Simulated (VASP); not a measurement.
A run of VASP 6.6.1 is set up as follows.

File INCAR:

```
SYSTEM = As
  PREC = Accurate
  ENCUT = 510
  EDIFF = 1E-6
  ISMEAR = 0
  SIGMA = 0.1
  LREAL = .False.
  LASPH = .True.
  NELM = 120
  ALGO = Normal
  ISIF = 2
  LWAVE = .False.
  LCHARG = .True.
  GGA = PE
  IVDW = 12
  LELF = .True.
  LVHAR = .True.
  NBANDS = 38
  GGA_COMPAT = .False.
```

Contents of KPOINTS:

```
regular mesh
0
Gamma
  6 6 4
  0 0 0
```

The input POSCAR:

```
As
1.0
    1.8250000000     -5.5000000000      0.0000000000
    1.8250000000      5.5000000000      0.0000000000
    0.0000000000      0.0000000000      4.4700000000
As
4
Direct
    0.1100000000      0.8900000000      0.0600000000
    0.6100000000      0.3900000000      0.4400000000
    0.8900000000      0.1100000000      0.9400000000
    0.3900000000      0.6100000000      0.5600000000
```

Potentials or basis: VASP PAW PBE potentials, release 64 (As_d).

Launch:

```bash
$ cat potpaw_PBE.64/As_d/POTCAR > POTCAR
$ mpirun -np 1 vasp_std > vasp.out
```

Problem. Predict the dispersion energy per atom.

Solution. -0.401 eV.

Problem. Predict the largest force.

Solution. 0.109 eV/Å.

Stress tensor (GPa, compression positive):
```
 1.80  0.00  0.00
 0.00 -0.10  0.00
 0.00  0.00 -1.02
```

Timing: the PBE+D3(BJ) single point behind this (4 atoms in its input) took 2.2 min of wall time on one MPI rank of Intel Xeon Platinum 8259CL (Skylake/Cascade Lake). The host was shared with other jobs, which can slow a run.
